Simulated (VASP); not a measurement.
# MoS2 (P-3m1) in VASP: further runs, part 2 of 2

VASP 6.6.1.

### 3 Relaxation of cell and atoms, LDA, target pressure 30 GPa, at which the enthalpy is minimised

The input, INCAR:

```
SYSTEM = MoS2
PREC = Accurate
ENCUT = 500
EDIFF = 1E-7
ISMEAR = -1
SIGMA = 0.1
LREAL = .False.
LASPH = .True.
NELM = 120
ALGO = Normal
ISIF = 3
LWAVE = .False.
LCHARG = .False.
GGA = CA
IBRION = 2
NSW = 80
EDIFFG = -0.01
PSTRESS = 300.0
GGA_COMPAT = .False.
NELMIN = 4
```

The input, KPOINTS:

```
Automatic mesh
0
Gamma
  10 10 5
  0 0 0
```

The input, POSCAR:

```
MoS2
1.0
    3.2274600000      0.0000000000      0.0000000000
   -1.6137300000      2.7950700000      0.0000000000
    0.0000000000      0.0000000000      6.3124700000
Mo S
1 2
Direct
    0.0000000000      0.0000000000      0.5000000000
    0.3333333333      0.6666666667      0.2553200000
    0.6666666667      0.3333333333      0.7446800000
```

Potentials or basis: VASP PAW LDA potentials, release 64 (Mo_sv, S).

Started as:

```bash
$ cat potpaw_LDA.64/Mo_sv/POTCAR potpaw_LDA.64/S/POTCAR > POTCAR
$ mpirun -np 1 vasp_std > vasp.out
```

OUTCAR:

```text
SYSTEM = MoS2
   PREC = Accurate
   ENCUT = 500
   EDIFF = 1E-7
   ISMEAR = -1
   LREAL = .False.
   LASPH = .True.
   NELM = 120
   ISIF = 3
   GGA = CA
   IBRION = 2
   NSW = 80
   EDIFFG = -0.01
   PSTRESS = 300.0
   NELMIN = 4

 ion  position               nearest neighbor table
   1  0.000  0.000  0.500-   2 2.42   3 2.42   3 2.42   2 2.42   3 2.42   2 2.42
   2  0.333  0.667  0.255-   1 2.42   1 2.42   1 2.42
   3  0.667  0.333  0.745-   1 2.42   1 2.42   1 2.42

  LATTYP: Found a hexagonal cell.
 ALAT       =     3.2274600000
 C/A-ratio  =     1.9558631246

  Lattice vectors:

 A1 = (   3.2274600000,   0.0000000000,   0.0000000000)
 A2 = (  -1.6137300000,   2.7950700000,   0.0000000000)
 A3 = (   0.0000000000,   0.0000000000,   6.3124700000)

Analysis of symmetry for initial positions (statically):
=====================================================================
 Subroutine PRICEL returns:
 Original cell was already a primitive cell.

 Routine SETGRP: Setting up the symmetry group for a
 hexagonal supercell.

 Subroutine GETGRP returns: Found 12 space group operations
 (whereof 12 operations were pure point group operations)
 out of a pool of 24 trial point group operations.

The static configuration has the point symmetry D_3d.

Analysis of symmetry for dynamics (positions and initial velocities):
=====================================================================
 Subroutine PRICEL returns:
 Original cell was already a primitive cell.

 Routine SETGRP: Setting up the symmetry group for a
 hexagonal supercell.

 Subroutine GETGRP returns: Found 12 space group operations
 (whereof 12 operations were pure point group operations)
 out of a pool of 24 trial point group operations.

The dynamic configuration has the point symmetry D_3d.

 Subroutine INISYM returns: Found 12 space group operations
 (whereof 12 operations are pure point group operations),
 and found     1 'primitive' translations

----------------------------------------------------------------------------------------

                                     Primitive cell

  volume of cell :      56.9446

  direct lattice vectors                    reciprocal lattice vectors
     3.227460000  0.000000000  0.000000000     0.309841175  0.178886396  0.000000000
    -1.613730000  2.795070000  0.000000000     0.000000000  0.357772793  0.000000000
     0.000000000  0.000000000  6.312470000     0.000000000  0.000000000  0.158416594

  length of vectors
     3.227460000  3.227466625  6.312470000     0.357773527  0.357772793  0.158416594

  position of ions in fractional coordinates (direct lattice)
     0.000000000  0.000000000  0.500000000
     0.333333333  0.666666667  0.255320000
     0.666666667  0.333333333  0.744680000

  ion indices of the primitive-cell ions
   primitive index   ion index
                 1           1
                 2           2
                 3           3

----------------------------------------------------------------------------------------

 KPOINTS: Automatic mesh

Automatic generation of k-mesh.
 Grid dimensions read from file:
 generate k-points for:   10   10    5

 Generating k-lattice:

  Cartesian coordinates                     Fractional coordinates (reciprocal lattice)
     0.030984118  0.017888640  0.000000000     0.100000000  0.000000000  0.000000000
     0.000000000  0.035777279  0.000000000     0.000000000  0.100000000  0.000000000
     0.000000000  0.000000000  0.031683319     0.000000000  0.000000000  0.200000000

  Length of vectors
     0.035777353  0.035777279  0.031683319
[... 42 lines left out ...]
   NGX,Y,Z   is equivalent  to a cutoff of  12.36, 12.36, 12.64 a.u.
   NGXF,Y,Z  is equivalent  to a cutoff of  24.72, 24.72, 25.28 a.u.
 SYSTEM =  MoS2
   PREC   = accura    normal or accurate (medium, high low for compatibility)
   ISTART =      0    job   : 0-new  1-cont  2-samecut
   ICHARG =      2    charge: 1-file 2-atom 10-const
   ISPIN  =      1    spin polarized calculation?
   LNONCOLLINEAR =      F non collinear calculations
   LSORBIT =      F    spin-orbit coupling
   LASPH  =      T    aspherical Exc in radial PAW
   ENCUT  =  500.0 eV  36.75 Ry    6.06 a.u.   5.88  5.88 11.51*2*pi/ulx,y,z
   NELM   =    120;   NELMIN=  4; NELMDL= -5     # of ELM steps
   EDIFF  = 0.1E-06   stopping-criterion for ELM
   LREAL  =      F    real-space projection
   EDIFFG = -.1E-01   stopping-criterion for IOM
   NSW    =     80    number of steps for IOM
   IBRION =      2    ionic relax: 0-MD 1-quasi-New 2-CG
   NFREE  =      1    steps in history (QN), initial steepest desc. (CG)
   ISIF   =      3    stress and relaxation
   ISYM   =      2    0-nonsym 1-usesym 2-fastsym
   POTIM  = 0.5000    time-step for ionic-motion
   TEBEG  =    0.0;   TEEND  =   0.0 temperature during run
   PSTRESS=  300.0 pullay stress
   NELECT =      26.0000    total number of electrons
   NUPDOWN=      -1.0000    fix difference up-down
   EMIN   =  10.00;   EMAX   =-10.00  energy-range for DOS
   EFERMI =   0.00;   METHOD = LEGACY
   ISMEAR =    -1;   SIGMA  =   0.10  broadening in eV -4-tet -1-fermi 0-gaus
   EFERMI_NEDOS =   21; number of points for ismear=-14 and -15
   IALGO  =     38    algorithm
   IMIX   =      4    mixing-type and parameters
     AMIX     =   0.40;   BMIX     =  1.00
     AMIX_MAG =   1.60;   BMIX_MAG =  1.00
  volume/ion in A,a.u.               =      18.98       128.09
  Fermi-wavevector in a.u.,A,eV,Ry     =   1.260613  2.382212 21.621619  1.589144
  Thomas-Fermi vector in A             =   2.394113
   LORBIT       =      0    0 simple, 1 ext, 2 COOP (PROOUT), +10 PAW based schemes
   GGA     = CA    functional components
   LHFCALC =     F    Hartree Fock is set to
   AEXX    =    0.0000 exact exchange contribution
   IVDW    =     0    specifies the selected vdW correction
   LEPSILON=     F    determine dielectric tensor
   LRPA    =     F    only Hartree local field effects (RPA)
 conjugate gradient relaxation of ions
 non-spin polarized calculation
  energy-cutoff  :      500.00
  volume of cell :       56.94
 maximum number of plane-waves:      1464
   NGX = 11   NGY = 11   NGZ = 23

--------------------------------------- Ionic step        1  -------------------------------------------

 number of electron      26.0000002 magnetization

 Free energy of the ion-electron system (eV)
  ---------------------------------------------------
  ext. energy  EPLUGINS =         0.00000000
  ---------------------------------------------------
  free energy    TOTEN  =       -23.56564794 eV

  energy without entropy =      -23.52407453  energy(sigma->0) =      -23.54486123

------------------------ aborting loop because EDIFF is reached ----------------------------------------

  FORCE on cell =-STRESS in cart. coord.  units (eV):
  Direction    XX          YY          ZZ          XY          YZ          ZX
  --------------------------------------------------------------------------------------
  -------------------------------------------------------------------------------------
  Total       -2.4298488     -2.4298621     -1.2473862      0.0000000      0.0000000      0.0000000
  in kB      -68.3654940    -68.3658682    -35.0960812      0.0000000      0.0000000      0.0000000
  external PRESSURE =    -357.2758145 kB  Pullay stress =     300.0000000 kB
[... 100 lines left out ...]
  energy  without entropy=      -23.2522957220  energy(sigma->0) =      -23.26936829

  enthalpy is  TOTEN    =       -14.1205314987 eV   P V=        9.1659093688

 E-fermi :   9.3752     XC(G=0): -11.6690

 val. band max:        9.3435859210   @ k =   0.2000   0.2000   0.4000
 cond. band min:       9.3973625310   @ k =   0.3000   0.3000   0.4000
 fundamental gap:      0.0537766101
 Fermi energy:         9.3752023185

 k-point     1 :       0.0000    0.0000    0.0000
  band No.  band energies     occupation
      1     -52.0421      2.00000
      2     -26.5088      2.00000
      3     -26.1916      2.00000
      4     -26.1916      2.00000
      5      -6.7402      2.00000
      6      -4.6460      2.00000
[... 459 lines left out ...]
      6      -3.4458      2.00000
[... 9 lines left out ...]
     16      13.6305      0.00000
     17      13.7487      0.00000

 [... further k-points ...]

[... ionic steps 4 to 22 ...]

--------------------------------------- Ionic step       23  -------------------------------------------

 number of electron      26.0000007 magnetization

------------------------ aborting loop because EDIFF is reached ----------------------------------------
[... 73 lines left out ...]
--------------------------------------- Ionic step       25  -------------------------------------------

 number of electron      26.0000009 magnetization

 Free energy of the ion-electron system (eV)
  ---------------------------------------------------
  ext. energy  EPLUGINS =         0.00000000
  ---------------------------------------------------
  free energy    TOTEN  =       -22.96655567 eV

  energy without entropy =      -22.93233875  energy(sigma->0) =      -22.94944721

 E-fermi :  12.5021     XC(G=0): -12.9387

 val. band max:       12.4953418144   @ k =  -0.2000   0.5000   0.2000
 cond. band min:      12.6099657396   @ k =   0.4000   0.2000   0.2000
 fundamental gap:      0.1146239251
 Fermi energy:        12.5020980018

 k-point     1 :       0.0000    0.0000    0.0000
  band No.  band energies     occupation
      1     -48.6901      2.00000
      2     -23.1546      2.00000
      3     -22.7648      2.00000
      4     -22.7645      2.00000
      5      -5.1674      2.00000
      6      -0.7264      2.00000
[... 505 lines left out ...]
  energy  without entropy=      -22.9323387506  energy(sigma->0) =      -22.94944721

  enthalpy is  TOTEN    =       -15.6493051937 eV   P V=        7.3172504787

 reached required accuracy - stopping structural energy minimisation
```

OSZICAR:

```text
N       E                     dE             d eps       ncg     rms          rms(c)
DAV:   1     0.195711799186E+03    0.19571E+03   -0.14785E+04  2164   0.139E+03
DAV:   2    -0.175501141989E+02   -0.21326E+03   -0.21058E+03  2463   0.355E+02
DAV:   3    -0.251245312857E+02   -0.75744E+01   -0.74338E+01  2390   0.643E+01
[... 271 lines left out ...]
DAV:   2    -0.229665622638E+02    0.19371E-04   -0.21356E-04  2267   0.125E-01    0.342E-02
DAV:   3    -0.229665573786E+02    0.48852E-05   -0.21373E-05  2440   0.259E-02    0.193E-02
DAV:   4    -0.229665560056E+02    0.13730E-05   -0.10379E-05  2326   0.283E-02    0.181E-02
DAV:   5    -0.229665556955E+02    0.31013E-06   -0.17728E-06  2277   0.817E-03    0.674E-03
DAV:   6    -0.229665556725E+02    0.23029E-07   -0.14371E-07  1099   0.277E-03
  25 F= -.15649305E+02 E0= -.15632197E+02  d E =-.763186E-04
```

It took 20 min on 1 thread of Oxide Virtual Turin-like, shared host; peak memory 0.17 GiB.

Results:

- Free energy: -22.9666 eV
- Relaxed volume: 13.03 Å³/atom
- Relaxed cell: a = 2.999 Å, b = 3.000 Å, c = 5.015 Å, α = 90.00°, β = 90.00°, γ = 120.00°
- Space group after relaxing (to 0.1 Å): P-3m1 (No. 164)
- Energy change on relaxing (the run minimises the enthalpy): +199.7 meV/atom
- Ionic steps: 25
- Pressure after relaxing: 30.0 GPa
- Largest force after relaxing: 0.005 eV/Å
- Band gap on the k mesh: zero (bands 13 and 14 overlap by 1.79 eV)

Forces on the atoms (eV/Å):
```
Mo   0.000  0.000  0.000
S    0.000  0.000  0.005
S    0.000  0.000 -0.005
```

The path:
| step | energy change (eV) | largest force (eV/Å) | pressure (GPa) | volume (Å³) |
| --- | --- | --- | --- | --- |
| 1 | 0.0000 | 0.1372 | -5.73 | 56.94 |
| 2 | 17.0079 | 25.7098 | 359.51 | 28.69 |
| 3 | 0.2792 | 2.7414 | 20.49 | 48.95 |
| 4 | 0.4390 | 3.2847 | 26.04 | 47.85 |
| 5 | 0.5638 | 3.6607 | 29.96 | 47.14 |
| 6 | 0.5236 | 1.7141 | 31.25 | 42.90 |
| 7 | 0.7641 | 0.6718 | 33.76 | 41.09 |
| 8 | 0.3650 | 0.2011 | 20.31 | 42.17 |
| 9 | 0.2571 | 0.5280 | 15.20 | 42.61 |
| 10 | 0.2542 | 0.3612 | 16.60 | 42.15 |
| 11 | 0.3403 | 0.0792 | 22.26 | 40.70 |
| 12 | 1.4875 | 0.1610 | 44.58 | 37.36 |
| 13 | 0.4016 | 0.4104 | 25.53 | 40.32 |
| 14 | 0.4289 | 0.4269 | 26.29 | 40.17 |
| 15 | 0.4726 | 0.4451 | 27.93 | 39.87 |
| 16 | 0.6051 | 0.4890 | 32.50 | 39.10 |
| 17 | 0.5882 | 0.1912 | 30.68 | 39.15 |
| 18 | 0.5842 | 0.0868 | 30.05 | 39.17 |
| 19 | 0.5825 | 0.0719 | 29.91 | 39.17 |
| 20 | 0.5783 | 0.0259 | 29.51 | 39.19 |
| 21 | 0.5776 | 0.0161 | 29.43 | 39.19 |
| 22 | 0.6011 | 0.0479 | 30.30 | 39.07 |
| 23 | 0.5937 | 0.0383 | 30.03 | 39.11 |
| 24 | 0.5965 | 0.0155 | 30.01 | 39.09 |
| 25 | 0.5991 | 0.0050 | 29.98 | 39.08 |

Final structure:
```xyz
3
Lattice="2.9995 0.0000 0.0000 -1.4997 2.5977 0.0000 0.0000 0.0000 5.0154" Properties=species:S:1:pos:R:3 pbc="T T T"
Mo    0.0000    0.0000    2.5077
S     0.0000    1.7318    0.9415
S     1.4997    0.8659    4.0739
```

Levels at points of the mesh, in eV from the Fermi level:
| k point | band 10 | band 11 | band 12 | band 13 | band 14 | band 15 | band 16 | band 17 |
| --- | --- | --- | --- | --- | --- | --- | --- | --- |
| (0.00, 0.00, 0.00) | -2.11 | -0.90 | -0.90 | 0.22 | 0.22 | 0.74 | 2.03 | 2.03 |
| (0.50, 0.00, 0.00) | -4.20 | -3.77 | -3.23 | -2.02 | 1.82 | 2.18 | 4.24 | 5.16 |

Caveat: the cell is relaxed towards a set pressure, so the run minimises the enthalpy, not the energy; the volume moved by over 15 % at a fixed basis, so the end points are rough.

The gap in the log of VASP goes by the Fermi energy; the results here count the filled bands.